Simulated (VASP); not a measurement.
A run of VASP 6.6.1:

File INCAR:

```
PREC = Accurate
ENCUT = 500
EDIFF = 1E-6
ISMEAR = 0
SIGMA = 0.1
LREAL = F
LASPH = T
NELM = 120
ALGO = Normal
ISIF = 2
LWAVE = F
LCHARG = T
GGA = PE
LELF = T
LVHAR = T
NBANDS = 20
GGA_COMPAT = F
```

File KPOINTS:

```
regular mesh
0
Gamma
  6 6 4
```

The input POSCAR:

```
Sc2Al
1.0
    3.5449123500      0.0000000000      0.0000000000
    0.0000000000      3.5449123500      0.0000000000
    0.0000000000      0.0000000000      4.8390182300
Sc Al
2 1
Direct
    0.5000000000      0.5000000000      0.5000000000
    0.0000000000      0.0000000000      0.5000000000
    0.5000000000      0.5000000000      0.0000000000
```

Potentials or basis: VASP PAW PBE potentials, release 64 (Sc_sv, Al).

Launch:

```console
$ cat potpaw_PBE.64/Sc_sv/POTCAR potpaw_PBE.64/Al/POTCAR > POTCAR
$ mpirun -np 1 vasp_std > vasp.out
```

Hardware: 1 thread of Intel Xeon 8481C (shared host).

Task: How long does it take, and how much memory?

Result: Run time: 42 s on 1 thread of Intel Xeon 8481C, with other jobs on the host, peak memory 0.18 GiB. Counts: scf iterations 13, k points 30.
